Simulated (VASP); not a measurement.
# Te2Mo (P6_3/mmc) in VASP: notebook

Runs on Te2Mo. Level: LDA. Tasks: single point, relaxation of cell and atoms.

All numbers are computed with VASP 6.6.1; they aren't measurements. Logs are shortened: lines on timing, memory, paths and dates and some standing lists are left out, and cuts for length are marked.

**1. The cell of the first run**

Symmetry: P6_3/mmc, No. 194, hexagonal system. The conventional cell has a = 3.473 Å, b = 3.473 Å, c = 13.773 Å, α = 90.00°, β = 90.00°, γ = 120.00°. Te (site symmetry 3m) has 3 Mo at 2.69 Å and 7 Te at 3.47 to 3.59 Å within 3.6 Å. Within 3.5 Å of Mo (site symmetry -6m2) lie 6 Te at 2.69 Å and 6 Mo at 3.47 Å.

**2. Single point, LDA**

INCAR reads:

```
SYSTEM = Te2Mo
PREC = Accurate
ENCUT = 520
EDIFF = 1E-6
ISMEAR = 0
SIGMA = 0.01
LREAL = .FALSE.
LASPH = .TRUE.
NELM = 60
ALGO = Normal
ISIF = 2
LWAVE = .FALSE.
LCHARG = .FALSE.
GGA = CA
NBANDS = 35
```

KPOINTS reads:

```
Automatic mesh
0
G
  9 9 2
  0 0 0
```

POSCAR reads:

```
Te2Mo
1.0
    3.4730397830      0.0000000000      0.0000000000
   -1.7365198915      3.0077406805      0.0000000000
    0.0000000000      0.0000000000     13.7729284451
Te Mo
4 2
Direct
    0.3333333333      0.6666666667      0.6195846850
    0.6666666667      0.3333333333      0.1195846850
    0.6666666667      0.3333333333      0.3804153150
    0.3333333333      0.6666666667      0.8804153150
    0.3333333333      0.6666666667      0.2500000000
    0.6666666667      0.3333333333      0.7500000000
```

Potentials or basis: VASP PAW LDA potentials, release 64 (Te, Mo_sv).

Started as:

```bash
cat potpaw_LDA.64/Te/POTCAR potpaw_LDA.64/Mo_sv/POTCAR > POTCAR
mpirun -np 1 vasp_std > vasp.out
```

OUTCAR:

```text
SYSTEM = Te2Mo
   PREC = Accurate
   ENCUT = 520
   EDIFF = 1E-6
   ISMEAR = 0
   LREAL = .FALSE.
   LASPH = .TRUE.
   NELM = 60
   ISIF = 2
   GGA = CA

 ion  position               nearest neighbor table
   1  0.333  0.667  0.620-   6 2.69   6 2.69   6 2.69   4 3.59
   2  0.667  0.333  0.120-   5 2.69   5 2.69   5 2.69   3 3.59
   3  0.667  0.333  0.380-   5 2.69   5 2.69   5 2.69   2 3.59
   4  0.333  0.667  0.880-   6 2.69   6 2.69   6 2.69   1 3.59
   5  0.333  0.667  0.250-   2 2.69   3 2.69   2 2.69   3 2.69   2 2.69   3 2.69
   6  0.667  0.333  0.750-   1 2.69   4 2.69   1 2.69   4 2.69   1 2.69   4 2.69

  LATTYP: Found a hexagonal cell.
 ALAT       =     3.4730397830
 C/A-ratio  =     3.9656696455

  Lattice vectors:

 A1 = (   3.4730397830,   0.0000000000,   0.0000000000)
 A2 = (  -1.7365198915,   3.0077406805,   0.0000000000)
 A3 = (   0.0000000000,   0.0000000000,  13.7729284451)

Analysis of symmetry for initial positions (statically):
=====================================================================
 Subroutine PRICEL returns:
 Original cell was already a primitive cell.

 Routine SETGRP: Setting up the symmetry group for a
 hexagonal supercell.

 Subroutine GETGRP returns: Found 24 space group operations
 (whereof 12 operations were pure point group operations)
 out of a pool of 24 trial point group operations.

The static configuration has the point symmetry D_3d.
 The point group associated with its full space group is D_6h.

Analysis of symmetry for dynamics (positions and initial velocities):
=====================================================================
 Subroutine PRICEL returns:
 Original cell was already a primitive cell.

 Routine SETGRP: Setting up the symmetry group for a
 hexagonal supercell.

 Subroutine GETGRP returns: Found 24 space group operations
 (whereof 12 operations were pure point group operations)
 out of a pool of 24 trial point group operations.

The dynamic configuration has the point symmetry D_3d.
 The point group associated with its full space group is D_6h.

 Subroutine INISYM returns: Found 24 space group operations
 (whereof 12 operations are pure point group operations),
 and found     1 'primitive' translations

----------------------------------------------------------------------------------------

                                     Primitive cell

  volume of cell :     143.8721

  direct lattice vectors                    reciprocal lattice vectors
     3.473039783  0.000000000  0.000000000     0.287932204  0.166237736  0.000000000
    -1.736519891  3.007740680  0.000000000     0.000000000  0.332475471  0.000000000
     0.000000000  0.000000000 13.772928445     0.000000000  0.000000000  0.072606200

  length of vectors
     3.473039783  3.473039783 13.772928445     0.332475471  0.332475471  0.072606200

  position of ions in fractional coordinates (direct lattice)
     0.333333333  0.666666667  0.619584685
     0.666666667  0.333333333  0.119584685
     0.666666667  0.333333333  0.380415315
     0.333333333  0.666666667  0.880415315
     0.333333333  0.666666667  0.250000000
     0.666666667  0.333333333  0.750000000

  ion indices of the primitive-cell ions
   primitive index   ion index
                 1           1
                 2           2
                 3           3
                 4           4
                 5           5
                 6           6

----------------------------------------------------------------------------------------

 KPOINTS: Automatic mesh

Automatic generation of k-mesh.
 Grid dimensions read from file:
 generate k-points for:    9    9    2

 Generating k-lattice:

  Cartesian coordinates                     Fractional coordinates (reciprocal lattice)
     0.031992467  0.018470860  0.000000000     0.111111111 -0.000000000  0.000000000
     0.000000000  0.036941719  0.000000000     0.000000000  0.111111111  0.000000000
     0.000000000  0.000000000  0.036303100     0.000000000  0.000000000  0.500000000

  Length of vectors
     0.036941719  0.036941719  0.036303100

  Shift w.r.t. Gamma in fractional coordinates (k-lattice)
     0.000000000  0.000000000  0.000000000

 Subroutine IBZKPT returns following result:
 ===========================================

 Found     24 irreducible k-points:

 Following reciprocal coordinates:
            Coordinates               Weight
  0.000000  0.000000  0.000000      1.000000
  0.111111 -0.000000  0.000000      6.000000
  0.222222 -0.000000  0.000000      6.000000
  0.333333 -0.000000  0.000000      6.000000
  0.444444 -0.000000  0.000000      6.000000
  0.111111  0.111111  0.000000      6.000000
[... 16 lines left out ...]
  0.333333  0.222222  0.500000     12.000000
  0.333333  0.333333  0.500000      2.000000
   k-points           NKPTS =     24   k-points in BZ     NKDIM =     24   number of bands    NBANDS=     35
   number of dos      NEDOS =    301   number of ions     NIONS =      6
   total plane-waves  NPLWV =  84672
   dimension x,y,z NGX =    28 NGY =   28 NGZ =  108
   dimension x,y,z NGXF=    56 NGYF=   56 NGZF=  216
   ions per type =               4   2
   NGX,Y,Z   is equivalent  to a cutoff of  13.40, 13.40, 13.04 a.u.
   NGXF,Y,Z  is equivalent  to a cutoff of  26.81, 26.81, 26.07 a.u.
 SYSTEM =  Te2Mo
   PREC   = accura    normal or accurate (medium, high low for compatibility)
   ISTART =      0    job   : 0-new  1-cont  2-samecut
   ICHARG =      2    charge: 1-file 2-atom 10-const
   ISPIN  =      1    spin polarized calculation?
   LNONCOLLINEAR =      F non collinear calculations
   LSORBIT =      F    spin-orbit coupling
   LASPH  =      T    aspherical Exc in radial PAW
   ENCUT  =  520.0 eV  38.22 Ry    6.18 a.u.   6.46  6.46 25.61*2*pi/ulx,y,z
   NELM   =     60;   NELMIN=  2; NELMDL= -5     # of ELM steps
   EDIFF  = 0.1E-05   stopping-criterion for ELM
   LREAL  =      F    real-space projection
   EDIFFG = 0.1E-04   stopping-criterion for IOM
   NSW    =      0    number of steps for IOM
   IBRION =     -1    ionic relax: 0-MD 1-quasi-New 2-CG
   NFREE  =      0    steps in history (QN), initial steepest desc. (CG)
   ISIF   =      2    stress and relaxation
   ISYM   =      2    0-nonsym 1-usesym 2-fastsym
   POTIM  = 0.5000    time-step for ionic-motion
   TEBEG  =    0.0;   TEEND  =   0.0 temperature during run
   PSTRESS=    0.0 pullay stress
   NELECT =      52.0000    total number of electrons
   NUPDOWN=      -1.0000    fix difference up-down
   EMIN   =  10.00;   EMAX   =-10.00  energy-range for DOS
   EFERMI =   0.00;   METHOD = LEGACY
   ISMEAR =     0;   SIGMA  =   0.01  broadening in eV -4-tet -1-fermi 0-gaus
   EFERMI_NEDOS =   21; number of points for ismear=-14 and -15
   IALGO  =     38    algorithm
   IMIX   =      4    mixing-type and parameters
     AMIX     =   0.40;   BMIX     =  1.00
     AMIX_MAG =   1.60;   BMIX_MAG =  1.00
  volume/ion in A,a.u.               =      23.98       161.82
  Fermi-wavevector in a.u.,A,eV,Ry     =   1.166139  2.203684 18.502305  1.359881
  Thomas-Fermi vector in A             =   2.302656
   LORBIT       =      0    0 simple, 1 ext, 2 COOP (PROOUT), +10 PAW based schemes
   GGA     = CA    functional components
   LHFCALC =     F    Hartree Fock is set to
   AEXX    =    0.0000 exact exchange contribution
   IVDW    =     0    specifies the selected vdW correction
   LEPSILON=     F    determine dielectric tensor
   LRPA    =     F    only Hartree local field effects (RPA)
 non-spin polarized calculation
 Gauss-broadening in eV      SIGMA  =   0.01
  energy-cutoff  :      520.00
  volume of cell :      143.87
 maximum number of plane-waves:      3915
 NGX is ok and might be reduce to    28

 number of electron      51.9999998 magnetization

 Free energy of the ion-electron system (eV)
  ---------------------------------------------------
  ext. energy  EPLUGINS =         0.00000000
  ---------------------------------------------------
  free energy    TOTEN  =       -41.26358814 eV

  energy without entropy =      -41.26358814  energy(sigma->0) =      -41.26358814

 E-fermi :   8.6329     XC(G=0): -10.8541

 val. band max:        8.5687597532   @ k =   0.0000   0.0000   0.0000
 cond. band min:       9.2758733751   @ k =   0.2222   0.2222   0.0000
 fundamental gap:      0.7071136219
 Fermi energy:         8.6328772651

 k-point     1 :       0.0000    0.0000    0.0000
  band No.  band energies     occupation
      1     -51.8814      2.00000
      2     -51.8814      2.00000
      3     -26.2706      2.00000
      4     -26.2706      2.00000
      5     -26.1016      2.00000
      6     -26.1016      2.00000
[... 27 lines left out ...]
     34      12.1081      0.00000
     35      14.4587      0.00000

 k-point     2 :       0.1111   -0.0000    0.0000
  band No.  band energies     occupation
      1     -51.8799      2.00000
      2     -51.8799      2.00000
      3     -26.2664      2.00000
      4     -26.2664      2.00000
      5     -26.1200      2.00000
      6     -26.1200      2.00000
[... 27 lines left out ...]
     34      11.9293      0.00000
     35      15.0627      0.00000

 k-point     3 :       0.2222   -0.0000    0.0000
  band No.  band energies     occupation
      1     -51.8763      2.00000
      2     -51.8763      2.00000
      3     -26.2559      2.00000
      4     -26.2559      2.00000
      5     -26.1662      2.00000
      6     -26.1662      2.00000
[... 27 lines left out ...]
     34      12.2638      0.00000
     35      14.8974      0.00000
[... 723 lines left out ...]
 k-point    23 :       0.3333    0.2222    0.5000
  band No.  band energies     occupation
      1     -51.8682      2.00000
      2     -51.8682      2.00000
      3     -26.2337      2.00000
      4     -26.2337      2.00000
      5     -26.2327      2.00000
      6     -26.2327      2.00000
[... 27 lines left out ...]
     34      12.2415      0.00000
     35      13.6720      0.00000

 k-point    24 :       0.3333    0.3333    0.5000
  band No.  band energies     occupation
      1     -51.8675      2.00000
      2     -51.8675      2.00000
      3     -26.2306      2.00000
      4     -26.2306      2.00000
      5     -26.2194      2.00000
      6     -26.2194      2.00000
[... 27 lines left out ...]
     34      12.2653      0.00000
     35      13.5992      0.00000

------------------------ aborting loop because EDIFF is reached ----------------------------------------

  FORCE on cell =-STRESS in cart. coord.  units (eV):
  Direction    XX          YY          ZZ          XY          YZ          ZX
  --------------------------------------------------------------------------------------
  -------------------------------------------------------------------------------------
  Total        0.1713354      0.1713354      0.3334972      0.0000000      0.0000000      0.0000000
  in kB        1.9080126      1.9080126      3.7138673      0.0000000      0.0000000      0.0000000
  external PRESSURE =       2.5099642 kB  Pullay stress =       0.0000000 kB

 VOLUME and BASIS-vectors are now :
 -----------------------------------------------------------------------------
  energy-cutoff  :      520.00
  volume of cell :      143.87
      direct lattice vectors                 reciprocal lattice vectors
     3.473039783  0.000000000  0.000000000     0.287932204  0.166237736  0.000000000
    -1.736519891  3.007740680  0.000000000     0.000000000  0.332475471  0.000000000
     0.000000000  0.000000000 13.772928445     0.000000000  0.000000000  0.072606200

 POSITION                                       TOTAL-FORCE (eV/Angst)
 -----------------------------------------------------------------------------------
     -0.00000      2.00516      8.53350         0.000000      0.000000     -0.055501
      1.73652      1.00258      1.64703         0.000000      0.000000     -0.055501
      1.73652      1.00258      5.23943         0.000000      0.000000      0.055501
     -0.00000      2.00516     12.12590         0.000000      0.000000      0.055501
     -0.00000      2.00516      3.44323        -0.000000     -0.000000     -0.000000
      1.73652      1.00258     10.32970        -0.000000      0.000000     -0.000000
 -----------------------------------------------------------------------------------
    total drift:                               -0.000000      0.000000     -0.000000

  FREE ENERGIE OF THE ION-ELECTRON SYSTEM (eV)
  ---------------------------------------------------
  free  energy   TOTEN  =       -41.2635881419 eV

  energy  without entropy=      -41.2635881419  energy(sigma->0) =      -41.26358814
```

Wall time 93 s (1 thread of Intel Xeon Platinum 8488C (Sapphire Rapids), shared host); peak memory 0.28 GiB.

Results:

```yaml
Free_energy: -41.2636 eV
Pressure: 0.3 GPa
Largest_force: 0.056 eV/Å
Band_gap_on_the_k_mesh: 0.71 eV (least direct gap 1.10 eV)
```

Forces in eV/Å, atoms in the order of the input:
```
Te   0.000  0.000 -0.056
Te   0.000  0.000 -0.056
Te   0.000  0.000  0.056
Te   0.000  0.000  0.056
Mo   0.000  0.000  0.000
Mo   0.000  0.000  0.000
```

Caveat: spin-orbit coupling is left out, which moves the levels of the heavy elements.

**3. Relaxation of cell and atoms, LDA**

This run uses another cell than the first one, of 26.88 Å³/atom.

INCAR reads:

```
PREC     = Accurate       # precision mode
ENCUT    = 600            # plane-wave cutoff, eV
EDIFF    = 1E-6           # SCF threshold, eV
ISMEAR   = 0              # smearing method
SIGMA    = 0.01           # smearing width, eV
LREAL    = F              # projectors in reciprocal space
LASPH    = T              # aspherical terms in the spheres
NELM     = 80             # most SCF steps
ALGO     = Normal         # electronic algorithm
ISIF     = 3              # what is computed and relaxed
LWAVE    = F              # write WAVECAR
LCHARG   = F              # write CHGCAR
GGA      = CA             # functional
IBRION   = 2              # ionic algorithm
NSW      = 80             # ionic steps
EDIFFG   = -0.005         # ionic threshold
```

KPOINTS reads:

```
Automatic mesh
0
Gamma
  9 9 2
```

POSCAR reads:

```
Te2Mo
1.0
    3.5656546000      0.0000000000      0.0000000000
   -1.7828273000      3.0879474000      0.0000000000
    0.0000000000      0.0000000000     14.6477784000
Te Mo
4 2
Direct
    0.3333333300      0.6666666700      0.6278226900
    0.6666666700      0.3333333300      0.1278226900
    0.6666666700      0.3333333300      0.3721773100
    0.3333333300      0.6666666700      0.8721773100
    0.3333333300      0.6666666700      0.2500000000
    0.6666666700      0.3333333300      0.7500000000
```

Potentials or basis: VASP PAW LDA potentials, release 64 (Te, Mo_sv).

Started as:

```bash
cat potpaw_LDA.64/Te/POTCAR potpaw_LDA.64/Mo_sv/POTCAR > POTCAR
mpirun -np 1 vasp_std > vasp.out
```

Wall time 27 min (1 thread of Intel Xeon Platinum 8488C (Sapphire Rapids), shared host); peak memory 0.33 GiB.

Results (log left out):

- Free energy: -41.2669 eV
- Relaxed volume: 24.00 Å³/atom
- Relaxed cell: a = 3.474 Å, b = 3.474 Å, c = 13.774 Å, α = 90.00°, β = 90.00°, γ = 120.00°
- Space group after relaxing (to 0.1 Å): P6_3/mmc (No. 194)
- Energy gained by relaxing: 32.0 meV/atom
- Ionic steps: 25
- Pressure after relaxing: 0.0 GPa
- Band gap on the k mesh: 0.70 eV (least direct gap 1.10 eV)

Step by step:
| step | energy change (eV) | largest force (eV/Å) | pressure (GPa) | volume (Å³) |
| --- | --- | --- | --- | --- |
| 1 | 0.0000 | 0.2644 | -4.43 | 161.28 |
| 2 | 0.1423 | 1.5819 | 8.17 | 144.54 |
| 3 | -0.1060 | 0.3963 | -0.13 | 154.36 |
| 4 | -0.1357 | 0.1654 | -0.19 | 152.57 |
| 5 | -0.1370 | 0.1061 | -0.18 | 152.10 |
| 6 | -0.1430 | 0.1314 | 0.00 | 151.26 |
| 7 | -0.1577 | 0.2067 | 0.64 | 148.73 |
| 8 | -0.1662 | 0.3608 | 2.17 | 143.72 |
| 9 | -0.1670 | 0.3552 | 2.14 | 143.65 |
| 10 | -0.1693 | 0.3388 | 2.10 | 143.45 |
| 11 | -0.1733 | 0.3062 | 2.00 | 143.04 |
| 12 | -0.1789 | 0.2397 | 1.83 | 142.21 |
| 13 | -0.1795 | 0.1021 | 1.56 | 140.56 |
| 14 | -0.1810 | 0.1634 | 1.68 | 141.26 |
| 15 | -0.1844 | 0.1297 | 1.39 | 141.69 |
| 16 | -0.1907 | 0.0299 | 0.54 | 143.00 |
| 17 | -0.1864 | 0.1644 | -1.06 | 145.63 |
| 18 | -0.1918 | 0.0303 | 0.02 | 143.81 |
| 19 | -0.1918 | 0.0268 | 0.04 | 143.76 |
| 20 | -0.1917 | 0.0231 | 0.07 | 143.71 |
| 21 | -0.1919 | 0.0192 | 0.07 | 143.74 |
| 22 | -0.1921 | 0.0098 | 0.06 | 143.82 |
| 23 | -0.1923 | 0.0099 | 0.03 | 143.97 |
| 24 | -0.1923 | 0.0058 | 0.04 | 143.94 |
| 25 | -0.1923 | 0.0005 | 0.01 | 143.98 |

Final structure:
```
Te Mo
1.0
     3.47424    0.00000    0.00000
    -1.73712    3.00878    0.00000
     0.00000    0.00000   13.77409
Te Mo
4 2
Direct
  0.33333 0.66667 0.61936
  0.66667 0.33333 0.11936
  0.66667 0.33333 0.38064
  0.33333 0.66667 0.88064
  0.33333 0.66667 0.25000
  0.66667 0.33333 0.75000
```

Levels at points of the mesh, in eV from the valence-band top:
```tsv
k point	band 24	band 25	band 26	band 27	band 28	band 29
(0.00, 0.00, 0.00)	-1.03	-0.25	0.00	3.00	3.00	3.15
(0.00, 0.00, 0.50)	-1.05	-0.07	-0.07	3.04	3.04	3.04
```

Caveat: spin-orbit coupling is left out, which moves the levels of the heavy elements. A k mesh can miss the band edges.
